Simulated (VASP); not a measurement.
# SiC (Cmc2_1) in VASP: further runs

The runs below take SiC through single point, with PBE.

Program: VASP 6.6.1. These are calculated values, not measurements. Logs are shortened: lines on timing, memory, paths and dates and some standing lists are left out, and cuts for length are marked.

**1. The cell of the first run**

The structure is orthorhombic, space group Cmc2_1 (No. 36). The conventional cell has a = 3.403 Å, b = 5.359 Å, c = 9.656 Å, α = 90.00°, β = 90.00°, γ = 90.00°. Si (site symmetry m) has 4 C at 1.82 to 2.01 Å within 2.4 Å. Within 2.4 Å of Si (site symmetry m) lie 4 C at 1.81 to 2.01 Å. Within 2.4 Å of C (site symmetry m) lie 4 Si at 1.82 to 2.01 Å. C (site symmetry m) has 4 Si at 1.81 to 2.01 Å within 2.4 Å.

**2. Single point, PBE (normal strain along x +0.1000, normal strain along z -0.0467)**

Contents of INCAR:

```
SYSTEM = SiC
PREC = Accurate ; ENCUT = 600
EDIFF = 1E-6 ; ISMEAR = 0
SIGMA = 0.05 ; LREAL = .FALSE.
LASPH = .TRUE. ; NELM = 120
ALGO = Normal ; ISIF = 2
LWAVE = .FALSE. ; LCHARG = .TRUE.
GGA = PE ; LELF = .TRUE.
LVHAR = .TRUE. ; NBANDS = 26
GGA_COMPAT = .FALSE.
```

Contents of KPOINTS:

```
regular mesh
0
G
  12 12 4
  0 0 0
```

Contents of POSCAR:

```
SiC
1.0
    3.4034717769      0.0000000000      0.0000000000
   -1.7017358884      2.6795391090      0.0000000000
    0.0000000000      0.0000000000      9.6561385333
Si C
4 4
Direct
    0.6666666667      0.3333333333      0.9378436843
    0.3333333333      0.6666666667      0.4378436843
    0.0000000000      0.0000000000      0.6878989045
    0.0000000000      0.0000000000      0.1878989045
    0.6666666667      0.3333333333      0.7498087506
    0.3333333333      0.6666666667      0.2498087506
    0.0000000000      0.0000000000      0.5004476606
    0.0000000000      0.0000000000      0.0004476606
```

Potentials or basis: VASP PAW PBE potentials, release 64 (Si, C).

Run with:

```
> cat potpaw_PBE.64/Si/POTCAR potpaw_PBE.64/C/POTCAR > POTCAR
> mpirun -np 1 vasp_std > vasp.out
```

OUTCAR:

```text
SYSTEM = SiC
   PREC = Accurate
   ENCUT = 600
   EDIFF = 1E-6
   ISMEAR = 0
   LREAL = .FALSE.
   LASPH = .TRUE.
   NELM = 120
   ISIF = 2
   GGA = PE

 ion  position               nearest neighbor table
   1  0.667  0.333  0.938-   5 1.82   8 1.89   8 2.01   8 2.01   3 3.00   4 3.00   3 3.09   3 3.09
                             4 3.09   4 3.09
   2  0.333  0.667  0.438-   6 1.82   7 1.89   7 2.01   7 2.01   4 3.00   3 3.00   4 3.09   4 3.09
                             3 3.09   3 3.09
   3  0.000  0.000  0.688-   7 1.81   5 1.88   5 2.01   5 2.01   1 3.00   2 3.00   1 3.09   1 3.09
                             2 3.09   2 3.09
   4  0.000  0.000  0.188-   8 1.81   6 1.88   6 2.01   6 2.01   2 3.00   1 3.00   2 3.09   2 3.09
                             1 3.09   1 3.09
   5  0.667  0.333  0.750-   1 1.82   3 1.88   3 2.01   3 2.01
   6  0.333  0.667  0.250-   2 1.82   4 1.88   4 2.01   4 2.01
   7  0.000  0.000  0.500-   3 1.81   2 1.89   2 2.01   2 2.01
   8  0.000  0.000  0.000-   4 1.81   1 1.89   1 2.01   1 2.01

  Warning from LATTYP: Monoclinic adjustment (A1->A3, A2->A1, A3->A2)!
  LATTYP: Found a base centered orthorhombic cell.
 ALAT       =     3.4034717769
 B/A-ratio  =     1.5745916433
 C/A-ratio  =     2.8371437069

  Lattice vectors:

 A1 = (   1.7017358884,  -2.6795391090,   0.0000000000)
 A2 = (   1.7017358885,   2.6795391090,   0.0000000000)
 A3 = (   0.0000000000,   0.0000000000,   9.6561385333)

Analysis of symmetry for initial positions (statically):
=====================================================================
 Subroutine PRICEL returns:
 Original cell was already a primitive cell.

 Routine SETGRP: Setting up the symmetry group for a
 base centered orthorhombic supercell.

 Subroutine GETGRP returns: Found  4 space group operations
 (whereof  2 operations were pure point group operations)
 out of a pool of  8 trial point group operations.

The static configuration has the point symmetry C_1h.
 The point group associated with its full space group is C_2v.

Analysis of symmetry for dynamics (positions and initial velocities):
=====================================================================
 Subroutine PRICEL returns:
 Original cell was already a primitive cell.

 Routine SETGRP: Setting up the symmetry group for a
 base centered orthorhombic supercell.

 Subroutine GETGRP returns: Found  4 space group operations
 (whereof  2 operations were pure point group operations)
 out of a pool of  8 trial point group operations.

The dynamic configuration has the point symmetry C_1h.
 The point group associated with its full space group is C_2v.

 Subroutine INISYM returns: Found  4 space group operations
 (whereof  2 operations are pure point group operations),
 and found     1 'primitive' translations

----------------------------------------------------------------------------------------

                                     Primitive cell

  volume of cell :      88.0614

  direct lattice vectors                    reciprocal lattice vectors
     3.403471777  0.000000000  0.000000000     0.293817627  0.186599254  0.000000000
    -1.701735888  2.679539109  0.000000000     0.000000000  0.373198509  0.000000000
     0.000000000  0.000000000  9.656138533     0.000000000  0.000000000  0.103561066

  length of vectors
     3.403471777  3.174245559  9.656138533     0.348063327  0.373198509  0.103561066

  position of ions in fractional coordinates (direct lattice)
     0.666666667  0.333333333  0.937843684
     0.333333333  0.666666667  0.437843684
     0.000000000  0.000000000  0.687898905
     0.000000000  0.000000000  0.187898905
     0.666666667  0.333333333  0.749808751
     0.333333333  0.666666667  0.249808751
     0.000000000  0.000000000  0.500447661
     0.000000000  0.000000000  0.000447661

  ion indices of the primitive-cell ions
   primitive index   ion index
                 1           1
                 2           2
                 3           3
                 4           4
                 5           5
[... 48 lines left out ...]
   GGA     = PE    functional components
   LHFCALC =     F    Hartree Fock is set to
   AEXX    =    0.0000 exact exchange contribution
   IVDW    =     0    specifies the selected vdW correction
   LEPSILON=     F    determine dielectric tensor
   LRPA    =     F    only Hartree local field effects (RPA)
 non-spin polarized calculation
 Gauss-broadening in eV      SIGMA  =   0.05
  energy-cutoff  :      600.00
  volume of cell :       88.06
 maximum number of plane-waves:      2975
   NGX = 13   NGY = 13   NGZ = 39

 number of electron      31.9999998 magnetization

 Free energy of the ion-electron system (eV)
  ---------------------------------------------------
  ext. energy  EPLUGINS =         0.00000000
  ---------------------------------------------------
  free energy    TOTEN  =       -58.87004293 eV

  energy without entropy =      -58.87004293  energy(sigma->0) =      -58.87004293

 E-fermi :   7.8789     XC(G=0): -11.0785

 val. band max:        7.6276158237   @ k =   0.0000   0.0000   0.0000
 cond. band min:       8.4317181204   @ k =   0.0000   0.5000   0.0000
 fundamental gap:      0.8041022966
 Fermi energy:         7.8788804447

 k-point     1 :       0.0000    0.0000    0.0000
  band No.  band energies     occupation
      1      -7.5479      2.00000
      2      -6.2701      2.00000
      3      -6.1899      2.00000
      4      -3.4787      2.00000
      5      -0.6270      2.00000
      6       3.8041      2.00000
[... 18 lines left out ...]
     25      14.5359      0.00000
     26      14.5404      0.00000

 k-point     2 :       0.0833   -0.0000    0.0000
  band No.  band energies     occupation
      1      -7.4472      2.00000
      2      -6.1744      2.00000
      3      -6.0933      2.00000
      4      -3.4050      2.00000
      5      -0.5414      2.00000
      6       3.7326      2.00000
[... 18 lines left out ...]
     25      14.5330      0.00000
[... 608 lines left out ...]
     25      15.4438      0.00000
     26      15.9515      0.00000

 k-point    24 :       0.4167    0.1667    0.0000
  band No.  band energies     occupation
      1      -4.5484      2.00000
      2      -3.9433      2.00000
      3      -3.6790      2.00000
      4      -2.9166      2.00000
      5      -0.5618      2.00000
      6      -0.2992      2.00000
[... 18 lines left out ...]
     25      15.8597      0.00000
     26      16.3036      0.00000

 [... further k-points ...]

------------------------ aborting loop because EDIFF is reached ----------------------------------------

  FORCE on cell =-STRESS in cart. coord.  units (eV):
  Direction    XX          YY          ZZ          XY          YZ          ZX
  --------------------------------------------------------------------------------------
  -------------------------------------------------------------------------------------
  Total      -20.7234516     -2.7712998     13.8222605     -0.0000000      0.0000000      0.0000000
  in kB     -377.0395696    -50.4206399    251.4802688     -0.0000000      0.0000000      0.0000000
  external PRESSURE =     -58.6599802 kB  Pullay stress =       0.0000000 kB

 VOLUME and BASIS-vectors are now :
 -----------------------------------------------------------------------------
  energy-cutoff  :      600.00
  volume of cell :       88.06
      direct lattice vectors                 reciprocal lattice vectors
     3.403471777  0.000000000  0.000000000     0.293817627  0.186599254  0.000000000
    -1.701735888  2.679539109  0.000000000     0.000000000  0.373198509  0.000000000
     0.000000000  0.000000000  9.656138533     0.000000000  0.000000000  0.103561066

 POSITION                                       TOTAL-FORCE (eV/Angst)
 -----------------------------------------------------------------------------------
      1.70174      0.89318      9.05595        -0.000000     -0.392234      0.916658
     -0.00000      1.78636      4.22788         0.000000      0.392234      0.916658
      0.00000      0.00000      6.64245         0.000000      0.301507      1.020738
      0.00000      0.00000      1.81438        -0.000000     -0.301507      1.020738
      1.70174      0.89318      7.24026        -0.000000     -0.643017     -1.029832
     -0.00000      1.78636      2.41219         0.000000      0.643017     -1.029832
      0.00000      0.00000      4.83239        -0.000000     -0.297581     -0.907564
      0.00000      0.00000      0.00432         0.000000      0.297581     -0.907564
 -----------------------------------------------------------------------------------
    total drift:                                0.000000      0.000000     -0.000532

  FREE ENERGIE OF THE ION-ELECTRON SYSTEM (eV)
  ---------------------------------------------------
  free  energy   TOTEN  =       -58.8700429318 eV

  energy  without entropy=      -58.8700429318  energy(sigma->0) =      -58.87004293
```

It took 7.6 min on 1 thread of Oxide Virtual Turin-like, shared host; peak memory 0.38 GiB.

Results:

```
Free energy            : -58.8700 eV
Pressure               : -5.9 GPa
Largest force          : 1.214 eV/Å
Band gap on the k mesh : 0.80 eV (least direct gap 2.33 eV)
```

Forces in eV/Å, atoms in the order of the input:
```
Si   0.000 -0.392  0.917
Si   0.000  0.392  0.917
Si   0.000  0.302  1.021
Si   0.000 -0.302  1.021
C    0.000 -0.643 -1.030
C    0.000  0.643 -1.030
C    0.000 -0.298 -0.908
C    0.000  0.298 -0.908
```

Stress tensor (GPa, compression positive):
```
-37.70   0.00   0.00
  0.00  -5.04   0.00
  0.00   0.00  25.15
```

Caveat: the cell differs from its parent crystal (normal strain along x +0.1000, normal strain along z -0.0467); the stress differs along the axes, from -38 to 25 GPa; forces of over 1 eV/Å act on the atoms, so gaps and moduli don't describe the material at rest. A k mesh can miss the band edges.

**3. Single point, PBE (normal strain along x +0.1500, normal strain along z -0.0700)**

Contents of INCAR:

```
SYSTEM = SiC
PREC     = Accurate       ! precision mode
ENCUT    = 600            ! plane-wave cutoff, eV
EDIFF    = 1E-6           ! SCF threshold, eV
ISMEAR   = 0              ! smearing method
SIGMA    = 0.05           ! smearing width, eV
LREAL    = .FALSE.        ! projectors in reciprocal space
LASPH    = .TRUE.         ! aspherical terms in the spheres
NELM     = 120            ! most SCF steps
ALGO     = Normal         ! electronic algorithm
ISIF     = 2              ! what is computed and relaxed
LWAVE    = .FALSE.        ! write WAVECAR
LCHARG   = .FALSE.        ! write CHGCAR
GGA      = PE             ! functional
NBANDS   = 26             ! bands
GGA_COMPAT= .FALSE.
```

KPOINTS is that of step 2.

POSCAR: that of step 2 with these lines changed.

```diff
@@ -2,5 +2,5 @@
 1.0
-    3.4034717769      0.0000000000      0.0000000000
-   -1.7017358884      2.6795391090      0.0000000000
-    0.0000000000      0.0000000000      9.6561385333
+    3.5581750395      0.0000000000      0.0000000000
+   -1.7790875197      2.6795391090      0.0000000000
+    0.0000000000      0.0000000000      9.4201288534
 Si C
```

Potentials or basis: VASP PAW PBE potentials, release 64 (Si, C).

Run with:

```
> cat potpaw_PBE.64/Si/POTCAR potpaw_PBE.64/C/POTCAR > POTCAR
> mpirun -np 1 vasp_std > vasp.out
```

Wall time 7 min (1 thread of Oxide Virtual Turin-like, shared host); peak memory 0.39 GiB.

Results (log left out):

- Free energy: -57.3618 eV
- Pressure: -5.1 GPa
- Largest force: 1.915 eV/Å
- Band gap on the k mesh: 0.25 eV (least direct gap 1.72 eV)

Forces in eV/Å, atoms in the order of the input:
```
Si   0.000 -0.435  1.550
Si   0.000  0.435  1.550
Si   0.000  0.247  1.713
Si   0.000 -0.247  1.713
C    0.000 -0.824 -1.729
C    0.000  0.824 -1.729
C    0.000 -0.249 -1.535
C    0.000  0.249 -1.535
```

Stress tensor (GPa, compression positive):
```
-48.00   0.00   0.00
  0.00  -6.63   0.00
  0.00   0.00  39.37
```

Levels at points of the mesh, in eV from the valence-band top:
```tsv
k point	band 12	band 13	band 14	band 15	band 16	band 17	band 18	band 19	band 20	band 21
(0.00, 0.00, 0.00)	-1.24	-1.00	-0.39	-0.05	0.00	2.03	2.71	3.88	3.89	4.67
(0.50, 0.00, 0.00)	-2.27	-2.14	-1.65	-1.04	-0.43	2.14	2.56	4.15	5.27	5.56
(0.00, 0.50, 0.00)	-3.57	-3.47	-1.60	-1.49	-1.47	0.25	1.38	2.45	3.36	5.16
(0.00, 0.00, 0.50)	-1.08	-0.75	-0.75	-0.40	-0.40	2.34	2.34	4.02	4.02	4.87
(0.50, 0.00, 0.50)	-3.01	-2.22	-2.22	-1.04	-1.04	2.55	2.55	4.61	4.61	6.25
(0.00, 0.50, 0.50)	-3.04	-2.43	-2.43	-2.25	-2.25	0.79	0.79	3.23	3.23	5.68
```

Caveat: the cell differs from its parent crystal (normal strain along x +0.1500, normal strain along z -0.0700); the stress differs along the axes, from -48 to 39 GPa; semilocal functionals underestimate gaps, and a narrow one can read as zero; forces of over 1 eV/Å act on the atoms, so gaps and moduli don't describe the material at rest. A k mesh can miss the band edges.

**4. Single point, PBE (normal strain along x +0.1500, normal strain along z +0.0467)**

Contents of INCAR:

```
PREC     = Accurate       # precision mode
ENCUT    = 600            # plane-wave cutoff, eV
EDIFF    = 1E-6           # SCF threshold, eV
ISMEAR   = 0              # smearing method
SIGMA    = 0.05           # smearing width, eV
LREAL    = F              # projectors in reciprocal space
LASPH    = T              # aspherical terms in the spheres
NELM     = 120            # most SCF steps
ALGO     = Normal         # electronic algorithm
ISIF     = 2              # what is computed and relaxed
LWAVE    = F              # write WAVECAR
LCHARG   = T              # write CHGCAR
GGA      = PE             # functional
LELF     = T              # ELF
LVHAR    = T            
NBANDS   = 26             # bands
GGA_COMPAT= F
```

Contents of KPOINTS:

```
regular mesh
0
Gamma
  12 12 4
```

POSCAR: that of step 3 with these lines changed.

```diff
@@ -4,3 +4,3 @@
    -1.7790875197      2.6795391090      0.0000000000
-    0.0000000000      0.0000000000      9.4201288534
+    0.0000000000      0.0000000000     10.6022030869
 Si C
```

Run with:

```
> cat potpaw_PBE.64/Si/POTCAR potpaw_PBE.64/C/POTCAR > POTCAR
> mpirun -np 1 vasp_std > vasp.out
```

Run time: 7.7 min. Hardware: 1 thread of Oxide Virtual Turin-like, shared host; peak memory 0.43 GiB.

The run converged. Its results:

| Item | Value |
| --- | --- |
| Free energy | -57.6682 eV |
| Pressure | -25.2 GPa |
| Largest force | 0.531 eV/Å |
| Band gap on the k mesh | 0.80 eV (least direct gap 2.49 eV) |

Forces in eV/Å, atoms in the order of the input:
```
Si   0.000 -0.246 -0.121
Si   0.000  0.246 -0.121
Si   0.000  0.221 -0.180
Si   0.000 -0.221 -0.180
C    0.000 -0.516  0.122
C    0.000  0.516  0.122
C    0.000 -0.206  0.179
C    0.000  0.206  0.179
```

Stress tensor (GPa, compression positive):
```
-45.72   0.00   0.00
  0.00  -8.17   0.00
  0.00   0.00 -21.71
```

Levels at points of the mesh, in eV from the valence-band top:
```
           k point  band 13  band 14  band 15  band 16  band 17  band 18  band 19  band 20
(0.00, 0.00, 0.00)    -0.61    -0.34    -0.11     0.00     2.53     2.92     3.32     3.67
(0.50, 0.00, 0.00)    -1.98    -1.77    -1.30    -0.69     2.13     2.48     3.92     4.13
(0.00, 0.50, 0.00)    -3.12    -1.97    -1.86    -1.68     0.80     1.39     2.18     2.36
(0.00, 0.00, 0.50)    -0.56    -0.56    -0.21    -0.21     2.70     2.70     3.73     3.73
(0.50, 0.00, 0.50)    -2.14    -2.14    -1.05    -1.05     2.78     2.78     3.93     3.93
(0.00, 0.50, 0.50)    -2.38    -2.38    -2.31    -2.31     1.15     1.15     2.53     2.53
```

Caveat: the cell differs from its parent crystal (normal strain along x +0.1500, normal strain along z +0.0467); the stress differs along the axes, from -46 to -8 GPa.

**5. Single point, PBE (normal strain along x +0.1500, normal strain along z +0.0700)**

Contents of INCAR:

```
ALGO = Normal ; EDIFF = 1E-6
ENCUT = 600 ; GGA = PE
GGA_COMPAT = False ; ISIF = 2
ISMEAR = 0 ; LASPH = True
LCHARG = False ; LREAL = False
LWAVE = False ; NBANDS = 26
NELM = 120 ; PREC = Accurate
SIGMA = 0.05
```

Contents of KPOINTS:

```
k-points
0
Gamma
  12 12 4
```

POSCAR: that of step 4 with these lines changed.

```diff
@@ -4,3 +4,3 @@
    -1.7790875197      2.6795391090      0.0000000000
-    0.0000000000      0.0000000000     10.6022030869
+    0.0000000000      0.0000000000     10.8382127668
 Si C
```

Run with:

```
> cat potpaw_PBE.64/Si/POTCAR potpaw_PBE.64/C/POTCAR > POTCAR
> mpirun -np 1 vasp_std > vasp.out
```

It took 8.5 min on 1 thread of Oxide Virtual Turin-like, shared host; peak memory 0.43 GiB.

The run converged. Its results:

```
Free energy            : -57.3165 eV
Pressure               : -27.2 GPa
Largest force          : 0.488 eV/Å
Band gap on the k mesh : 0.88 eV (least direct gap 2.58 eV)
```

Forces on the atoms (eV/Å):
```
Si   0.000 -0.213 -0.130
Si   0.000  0.213 -0.130
Si   0.000  0.207 -0.204
Si   0.000 -0.207 -0.204
C    0.000 -0.466  0.147
C    0.000  0.466  0.147
C    0.000 -0.191  0.187
C    0.000  0.191  0.187
```

Stress tensor (GPa, compression positive):
```
-44.94   0.00   0.00
  0.00  -8.27   0.00
  0.00   0.00 -28.36
```

Levels at points of the mesh, in eV from the valence-band top:
```
           k point  band 13  band 14  band 15  band 16  band 17  band 18  band 19  band 20
(0.00, 0.00, 0.00)    -0.55    -0.34    -0.15     0.00     2.60     2.95     3.12     3.64
(0.50, 0.00, 0.00)    -1.96    -1.72    -1.31    -0.74     2.00     2.44     3.76     4.12
(0.00, 0.50, 0.00)    -3.07    -2.03    -1.92    -1.70     0.88     1.37     2.14     2.18
(0.00, 0.00, 0.50)    -0.55    -0.55    -0.19    -0.19     2.75     2.75     3.65     3.65
(0.50, 0.00, 0.50)    -2.08    -2.08    -1.06    -1.06     2.75     2.75     3.82     3.82
(0.00, 0.50, 0.50)    -2.36    -2.36    -2.32    -2.32     1.20     1.20     2.39     2.39
```

Caveat: the cell differs from its parent crystal (normal strain along x +0.1500, normal strain along z +0.0700); the stress differs along the axes, from -45 to -8 GPa. A k mesh can miss the band edges.

**6. The runs side by side**

```tsv
cell	gap on the mesh (eV)	pressure (GPa)	largest force (eV/Å)
a = 3.403, b = 3.174, c = 9.656 Å, angles 90.0, 90.0, 122.4°, 8 atoms	0.80	-5.9	1.21
a = 3.558, b = 3.216, c = 9.420 Å, angles 90.0, 90.0, 123.6°, 8 atoms	0.25	-5.1	1.92
a = 3.558, b = 3.216, c = 10.602 Å, angles 90.0, 90.0, 123.6°, 8 atoms	0.80	-25.2	0.53
a = 3.558, b = 3.216, c = 10.838 Å, angles 90.0, 90.0, 123.6°, 8 atoms	0.88	-27.2	0.49
```

Alike in all rows: task single point; level PBE; potentials or basis VASP PAW PBE potentials, release 64 (Si, C); no spin polarisation; k mesh 12 × 12 × 4; cutoff (eV) 600; smearing gaussian 0.05 eV.

Caveats: forces of over 1 eV/Å act on the atoms, so gaps and moduli don't describe the material at rest (at least some runs); the stress differs along the axes, from -38 to 25 GPa (at least some runs); the stress differs along the axes, from -48 to 39 GPa (at least some runs); semilocal functionals underestimate gaps, and a narrow one can read as zero (at least some runs); the stress differs along the axes, from -46 to -8 GPa (at least some runs); the stress differs along the axes, from -45 to -8 GPa (at least some runs).

Total energies depend on the potentials used, so only differences within one code and one set of settings carry meaning.
